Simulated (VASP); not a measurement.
# CoW3 (P4/mmm) in VASP: notebook

Runs on CoW3. Level: PBEsol. Tasks: single point.

Program: VASP 6.6.1. These are calculated values, not measurements. Logs are shortened: lines on timing, memory, paths and dates and some standing lists are left out, and cuts for length are marked.

### 1 The cell of the first run

Symmetry: P4/mmm, No. 123, tetragonal system. Conventional cell: a = 3.967 Å, b = 3.967 Å, c = 3.650 Å, α = 90.00°, β = 90.00°, γ = 90.00°. Within 3.7 Å of Co (site symmetry 4/mmm) lie 12 W at 2.70 to 2.81 Å and 2 Co at 3.65 Å. Within 3.7 Å of W (site symmetry mmm) lie 4 Co at 2.70 Å and 10 W at 2.70 to 3.65 Å. W (site symmetry 4/mmm) has 10 W at 2.70 to 3.65 Å and 4 Co at 2.81 Å within 3.7 Å.

### 2 Single point, PBEsol

INCAR reads:

```
ALGO     = Fast           # electronic algorithm
EDIFF    = 1E-7           # SCF threshold, eV
ENCUT    = 520            # plane-wave cutoff, eV
GGA      = PS             # functional
ISIF     = 2              # what is computed and relaxed
ISMEAR   = 0              # smearing method
LASPH    = T              # aspherical terms in the spheres
LCHARG   = F              # write CHGCAR
LREAL    = F              # projectors in reciprocal space
LWAVE    = F              # write WAVECAR
NBANDS   = 34             # bands
NELM     = 100            # most SCF steps
PREC     = Accurate       # precision mode
SIGMA    = 0.15           # smearing width, eV
```

KPOINTS reads:

```
k-points
0
Gamma
  14 14 14
```

POSCAR reads:

```
CoW3
1.0
    3.9669846917      0.0000000000      0.0000000000
    0.0000000000      3.9669846917      0.0000000000
    0.0000000000      0.0000000000      3.6496259163
Co W
1 3
Direct
    0.0000000000      0.0000000000      0.0000000000
    0.0000000000      0.5000000000      0.5000000000
    0.5000000000      0.0000000000      0.5000000000
    0.5000000000      0.5000000000      0.0000000000
```

Potentials or basis: VASP PAW PBE potentials, release 64 (Co, W_sv).

Command:

```sh
cat potpaw_PBE.64/Co/POTCAR potpaw_PBE.64/W_sv/POTCAR > POTCAR
mpirun -np 1 vasp_std > vasp.out
```

OUTCAR:

```text
EDIFF = 1E-7
   ENCUT = 520
   GGA = PS
   ISIF = 2
   ISMEAR = 0
   LASPH = T
   LREAL = F
   NELM = 100
   PREC = Accurate

 ion  position               nearest neighbor table
   1  0.000  0.000  0.000-   2 2.70   3 2.70   2 2.70   3 2.70   2 2.70   2 2.70   3 2.70   3 2.70
                             4 2.81   4 2.81   4 2.81   4 2.81
   2  0.000  0.500  0.500-   1 2.70   4 2.70   1 2.70   4 2.70   1 2.70   1 2.70   4 2.70   4 2.70
                             3 2.81   3 2.81   3 2.81   3 2.81
   3  0.500  0.000  0.500-   1 2.70   4 2.70   1 2.70   4 2.70   4 2.70   4 2.70   1 2.70   1 2.70
                             2 2.81   2 2.81   2 2.81   2 2.81
   4  0.500  0.500  0.000-   2 2.70   3 2.70   2 2.70   3 2.70   3 2.70   3 2.70   2 2.70   2 2.70
                             1 2.81   1 2.81   1 2.81   1 2.81

  LATTYP: Found a simple tetragonal cell.
 ALAT       =     3.9669846917
 C/A-ratio  =     0.9200000000

  Lattice vectors:

 A1 = (   3.9669846917,   0.0000000000,   0.0000000000)
 A2 = (   0.0000000000,   3.9669846917,   0.0000000000)
 A3 = (   0.0000000000,   0.0000000000,   3.6496259163)

Analysis of symmetry for initial positions (statically):
=====================================================================
 Subroutine PRICEL returns:
 Original cell was already a primitive cell.

 Routine SETGRP: Setting up the symmetry group for a
 simple tetragonal supercell.

 Subroutine GETGRP returns: Found 16 space group operations
 (whereof 16 operations were pure point group operations)
 out of a pool of 16 trial point group operations.

The static configuration has the point symmetry D_4h.

Analysis of symmetry for dynamics (positions and initial velocities):
=====================================================================
 Subroutine PRICEL returns:
 Original cell was already a primitive cell.

 Routine SETGRP: Setting up the symmetry group for a
 simple tetragonal supercell.

 Subroutine GETGRP returns: Found 16 space group operations
 (whereof 16 operations were pure point group operations)
 out of a pool of 16 trial point group operations.

The dynamic configuration has the point symmetry D_4h.

 Subroutine INISYM returns: Found 16 space group operations
 (whereof 16 operations are pure point group operations),
 and found     1 'primitive' translations

----------------------------------------------------------------------------------------

                                     Primitive cell

  volume of cell :      57.4340

  direct lattice vectors                    reciprocal lattice vectors
     3.966984692  0.000000000  0.000000000     0.252080630  0.000000000  0.000000000
     0.000000000  3.966984692  0.000000000     0.000000000  0.252080630  0.000000000
     0.000000000  0.000000000  3.649625916     0.000000000  0.000000000  0.274000685

  length of vectors
     3.966984692  3.966984692  3.649625916     0.252080630  0.252080630  0.274000685

  position of ions in fractional coordinates (direct lattice)
     0.000000000  0.000000000  0.000000000
     0.000000000  0.500000000  0.500000000
     0.500000000  0.000000000  0.500000000
     0.500000000  0.500000000  0.000000000

  ion indices of the primitive-cell ions
   primitive index   ion index
                 1           1
                 2           2
                 3           3
                 4           4

----------------------------------------------------------------------------------------

 KPOINTS: k-points

Automatic generation of k-mesh.
 Grid dimensions read from file:
 generate k-points for:   14   14   14

 Generating k-lattice:

  Cartesian coordinates                     Fractional coordinates (reciprocal lattice)
     0.018005759  0.000000000  0.000000000     0.071428571  0.000000000  0.000000000
     0.000000000  0.018005759  0.000000000     0.000000000  0.071428571  0.000000000
     0.000000000  0.000000000  0.019571477     0.000000000  0.000000000  0.071428571

  Length of vectors
     0.018005759  0.018005759  0.019571477

  Shift w.r.t. Gamma in fractional coordinates (k-lattice)
     0.000000000  0.000000000  0.000000000

 Subroutine IBZKPT returns following result:
 ===========================================

 Found    288 irreducible k-points:

 Following reciprocal coordinates:
            Coordinates               Weight
  0.000000  0.000000  0.000000      1.000000
  0.071429  0.000000  0.000000      4.000000
  0.142857  0.000000  0.000000      4.000000
  0.214286  0.000000  0.000000      4.000000
  0.285714  0.000000  0.000000      4.000000
  0.357143  0.000000  0.000000      4.000000
[... 16 lines left out ...]
  0.285714  0.214286  0.000000      8.000000
  0.357143  0.214286  0.000000      8.000000
 [... further k-points ...]
   k-points           NKPTS =    288   k-points in BZ     NKDIM =    288   number of bands    NBANDS=     34
   number of dos      NEDOS =    301   number of ions     NIONS =      4
   total plane-waves  NPLWV =  25200
   dimension x,y,z NGX =    30 NGY =   30 NGZ =   28
   dimension x,y,z NGXF=    60 NGYF=   60 NGZF=   56
   ions per type =               1   3
   NGX,Y,Z   is equivalent  to a cutoff of  12.57, 12.57, 12.75 a.u.
   NGXF,Y,Z  is equivalent  to a cutoff of  25.14, 25.14, 25.51 a.u.
 SYSTEM =  unknown system
   PREC   = accura    normal or accurate (medium, high low for compatibility)
   ISTART =      0    job   : 0-new  1-cont  2-samecut
   ICHARG =      2    charge: 1-file 2-atom 10-const
   ISPIN  =      1    spin polarized calculation?
   LNONCOLLINEAR =      F non collinear calculations
   LSORBIT =      F    spin-orbit coupling
   LASPH  =      T    aspherical Exc in radial PAW
   ENCUT  =  520.0 eV  38.22 Ry    6.18 a.u.   7.38  7.38  6.79*2*pi/ulx,y,z
   NELM   =    100;   NELMIN=  2; NELMDL= -5     # of ELM steps
   EDIFF  = 0.1E-06   stopping-criterion for ELM
   LREAL  =      F    real-space projection
   EDIFFG = 0.1E-05   stopping-criterion for IOM
   NSW    =      0    number of steps for IOM
   IBRION =     -1    ionic relax: 0-MD 1-quasi-New 2-CG
   NFREE  =      0    steps in history (QN), initial steepest desc. (CG)
   ISIF   =      2    stress and relaxation
   ISYM   =      2    0-nonsym 1-usesym 2-fastsym
   POTIM  = 0.5000    time-step for ionic-motion
   TEBEG  =    0.0;   TEEND  =   0.0 temperature during run
   PSTRESS=    0.0 pullay stress
   NELECT =      51.0000    total number of electrons
   NUPDOWN=      -1.0000    fix difference up-down
   EMIN   =  10.00;   EMAX   =-10.00  energy-range for DOS
   EFERMI =   0.00;   METHOD = LEGACY
   ISMEAR =     0;   SIGMA  =   0.15  broadening in eV -4-tet -1-fermi 0-gaus
   EFERMI_NEDOS =   21; number of points for ismear=-14 and -15
   IALGO  =     68    algorithm
   IMIX   =      4    mixing-type and parameters
     AMIX     =   0.40;   BMIX     =  1.00
     AMIX_MAG =   1.60;   BMIX_MAG =  1.00
  volume/ion in A,a.u.               =      14.36        96.90
  Fermi-wavevector in a.u.,A,eV,Ry     =   1.573530  2.973541 33.687989  2.475997
  Thomas-Fermi vector in A             =   2.674801
   LORBIT       =      0    0 simple, 1 ext, 2 COOP (PROOUT), +10 PAW based schemes
   GGA     = PS    functional components
   LHFCALC =     F    Hartree Fock is set to
   AEXX    =    0.0000 exact exchange contribution
   IVDW    =     0    specifies the selected vdW correction
   LEPSILON=     F    determine dielectric tensor
   LRPA    =     F    only Hartree local field effects (RPA)
 non-spin polarized calculation
 RMM-DIIS sequential band-by-band and
 Gauss-broadening in eV      SIGMA  =   0.15
  energy-cutoff  :      520.00
  volume of cell :       57.43
 maximum number of plane-waves:      1572
 NGX is ok and might be reduce to    30

 number of electron      50.9999994 magnetization

 Free energy of the ion-electron system (eV)
  ---------------------------------------------------
  ext. energy  EPLUGINS =         0.00000000
  ---------------------------------------------------
  free energy    TOTEN  =       -48.14478638 eV

  energy without entropy =      -48.09076543  energy(sigma->0) =      -48.11777590

 E-fermi :  10.8659     XC(G=0): -13.8115

 val. band max:       10.8644851385   @ k =   0.3571   0.0714   0.2143
 cond. band min:      10.8670346621   @ k =   0.1429   0.0714   0.5000
 fundamental gap:      0.0025495236
 Fermi energy:        10.8659209194

 k-point     1 :       0.0000    0.0000    0.0000
  band No.  band energies     occupation
      1     -62.8047      2.00000
      2     -62.6689      2.00000
      3     -62.5308      2.00000
      4     -27.5656      2.00000
      5     -27.5656      2.00000
      6     -27.5211      2.00000
[... 26 lines left out ...]
     33      16.6859      0.00000
     34      16.9241      0.00000

 k-point     2 :       0.0714    0.0000    0.0000
  band No.  band energies     occupation
      1     -62.8028      2.00000
      2     -62.6700      2.00000
      3     -62.5316      2.00000
      4     -27.5595      2.00000
      5     -27.5526      2.00000
      6     -27.5135      2.00000
[... 26 lines left out ...]
     33      16.5287      0.00000
     34      16.9473      0.00000

 k-point     3 :       0.1429    0.0000    0.0000
  band No.  band energies     occupation
      1     -62.7973      2.00000
      2     -62.6734      2.00000
      3     -62.5338      2.00000
      4     -27.5419      2.00000
      5     -27.5142      2.00000
      6     -27.4914      2.00000
[... 26 lines left out ...]
     33      16.1093      0.00000
     34      17.1567      0.00000
[... 704 lines left out ...]
 k-point    23 :       0.2857    0.2143    0.0000
  band No.  band energies     occupation
      1     -62.7635      2.00000
      2     -62.6919      2.00000
      3     -62.5490      2.00000
      4     -27.4910      2.00000
      5     -27.3432      2.00000
      6     -27.2360      2.00000
[... 26 lines left out ...]
     33      15.0369      0.00000
     34      16.0809      0.00000

 k-point    24 :       0.3571    0.2143    0.0000
  band No.  band energies     occupation
      1     -62.7518      2.00000
      2     -62.6994      2.00000
      3     -62.5531      2.00000
      4     -27.4582      2.00000
      5     -27.2947      2.00000
      6     -27.1812      2.00000
[... 26 lines left out ...]
     33      14.8301      0.00000
     34      15.9121      0.00000

 [... further k-points ...]

------------------------ aborting loop because EDIFF is reached ----------------------------------------

  FORCE on cell =-STRESS in cart. coord.  units (eV):
  Direction    XX          YY          ZZ          XY          YZ          ZX
  --------------------------------------------------------------------------------------
  -------------------------------------------------------------------------------------
  Total        0.3183725      0.3183725      0.3290587      0.0000000      0.0000000      0.0000000
  in kB        8.8813047      8.8813047      9.1794050      0.0000000      0.0000000      0.0000000
  external PRESSURE =       8.9806715 kB  Pullay stress =       0.0000000 kB

 VOLUME and BASIS-vectors are now :
 -----------------------------------------------------------------------------
  energy-cutoff  :      520.00
  volume of cell :       57.43
      direct lattice vectors                 reciprocal lattice vectors
     3.966984692  0.000000000  0.000000000     0.252080630  0.000000000  0.000000000
     0.000000000  3.966984692  0.000000000     0.000000000  0.252080630  0.000000000
     0.000000000  0.000000000  3.649625916     0.000000000  0.000000000  0.274000685

 POSITION                                       TOTAL-FORCE (eV/Angst)
 -----------------------------------------------------------------------------------
      0.00000      0.00000      0.00000         0.000000      0.000000      0.000000
      0.00000      1.98349      1.82481         0.000000      0.000000      0.000000
      1.98349      0.00000      1.82481         0.000000      0.000000      0.000000
      1.98349      1.98349      0.00000         0.000000      0.000000      0.000000
 -----------------------------------------------------------------------------------
    total drift:                                0.000000      0.000000     -0.000000

  FREE ENERGIE OF THE ION-ELECTRON SYSTEM (eV)
  ---------------------------------------------------
  free  energy   TOTEN  =       -48.1447863792 eV

  energy  without entropy=      -48.0907654292  energy(sigma->0) =      -48.11777590
```

Run time: 9.5 min. Hardware: 1 thread of Intel Xeon Platinum 8375C at 2.90GHz (Ice Lake), shared host; peak memory 0.53 GiB.

What came out:

- Free energy: -48.1448 eV
- Pressure: 0.9 GPa
- Band gap on the k mesh: zero (an odd number of electrons rules out a gap without spin polarisation)

Levels at points of the mesh, in eV from the Fermi level:
| k point | band 21 | band 22 | band 23 | band 24 | band 25 | band 26 | band 27 | band 28 | band 29 | band 30 |
| --- | --- | --- | --- | --- | --- | --- | --- | --- | --- | --- |
| (0.00, 0.00, 0.00) | -1.36 | -0.68 | 0.07 | 0.58 | 2.58 | 2.58 | 2.88 | 3.01 | 3.01 | 3.72 |
| (0.50, 0.00, 0.00) | -2.05 | -1.82 | -1.22 | -0.40 | 0.32 | 0.34 | 0.35 | 1.00 | 1.67 | 1.90 |
| (0.50, 0.50, 0.00) | -1.93 | -1.82 | -1.82 | -1.75 | -1.06 | 0.48 | 0.48 | 0.71 | 0.71 | 0.79 |
| (0.00, 0.00, 0.50) | -2.03 | -2.03 | -0.85 | -0.02 | -0.02 | 0.77 | 0.86 | 1.26 | 1.39 | 1.39 |
| (0.50, 0.00, 0.50) | -2.20 | -2.12 | -2.09 | -1.86 | -0.93 | 0.56 | 0.60 | 1.21 | 1.28 | 1.30 |
| (0.50, 0.50, 0.50) | -1.19 | -0.87 | -0.33 | -0.33 | 0.44 | 0.53 | 0.53 | 1.25 | 2.19 | 2.74 |

Caveat: the PAW data sets were made with another functional, which shifts forces and pressure a little; spin-orbit coupling is left out, which moves the levels of the heavy elements; the run has no spin polarisation. Spin polarisation is off, so any magnetic state and its effect on volume and gap are missing.

### 3 Single point, PBEsol

This run uses another cell than the first one, of the same volume but with other edges.

INCAR reads:

```
SYSTEM = CoW3
PREC     = Accurate       ! precision mode
ENCUT    = 520            ! plane-wave cutoff, eV
EDIFF    = 1E-6           ! SCF threshold, eV
ISMEAR   = 0              ! smearing method
SIGMA    = 0.15           ! smearing width, eV
LREAL    = .False.        ! projectors in reciprocal space
LASPH    = .True.         ! aspherical terms in the spheres
NELM     = 80             ! most SCF steps
ALGO     = Fast           ! electronic algorithm
ISIF     = 2              ! what is computed and relaxed
LWAVE    = .False.        ! write WAVECAR
LCHARG   = .False.        ! write CHGCAR
GGA      = PS             ! functional
NBANDS   = 34             ! bands
```

KPOINTS reads:

```
Automatic mesh
0
Gamma
  14 14 14
  0 0 0
```

POSCAR reads:

```
CoW3
1.0
    3.7375949872      0.0000000000      0.0000000000
    0.0000000000      3.7375949872      0.0000000000
    0.0000000000      0.0000000000      4.1113544859
Co W
1 3
Direct
    0.0000000000      0.0000000000      0.0000000000
    0.0000000000      0.5000000000      0.5000000000
    0.5000000000      0.0000000000      0.5000000000
    0.5000000000      0.5000000000      0.0000000000
```

Potentials or basis: VASP PAW PBE potentials, release 64 (Co, W_sv).

Command:

```sh
cat potpaw_PBE.64/Co/POTCAR potpaw_PBE.64/W_sv/POTCAR > POTCAR
mpirun -np 1 vasp_std > vasp.out
```

It took 7.4 min on 1 thread of Intel Xeon Platinum 8375C at 2.90GHz (Ice Lake), shared host; peak memory 0.53 GiB.

The run converged. Its results:

| Property | Result |
| --- | --- |
| Free energy | -48.1005 eV |
| Pressure | 1.2 GPa |
| Band gap on the k mesh | zero (an odd number of electrons rules out a gap without spin polarisation) |

Stress tensor (GPa, compression positive):
```
 3.06  0.00  0.00
 0.00  3.06  0.00
 0.00  0.00 -2.46
```

Levels at points of the mesh, in eV from the Fermi level:
```
           k point  band 22  band 23  band 24  band 25  band 26  band 27  band 28  band 29
(0.00, 0.00, 0.00)    -0.82    -0.03     0.67     1.90     2.85     2.85     3.17     3.42
(0.50, 0.00, 0.00)    -1.81    -0.96     0.05     0.11     0.46     0.75     0.95     1.40
(0.50, 0.50, 0.00)    -2.13    -2.10    -1.81    -0.95     0.68     0.68     1.25     1.25
(0.00, 0.00, 0.50)    -2.02    -1.38    -0.88     0.12     0.46     0.46     1.20     1.56
(0.50, 0.00, 0.50)    -1.94    -1.92    -1.90    -0.98     0.47     0.48     0.93     1.00
(0.50, 0.50, 0.50)    -0.67    -0.67    -0.08     0.45     0.45     0.59     1.24     2.31
```

Caveat: the PAW data sets were made with another functional, which shifts forces and pressure a little; spin-orbit coupling is left out, which moves the levels of the heavy elements; the run has no spin polarisation.
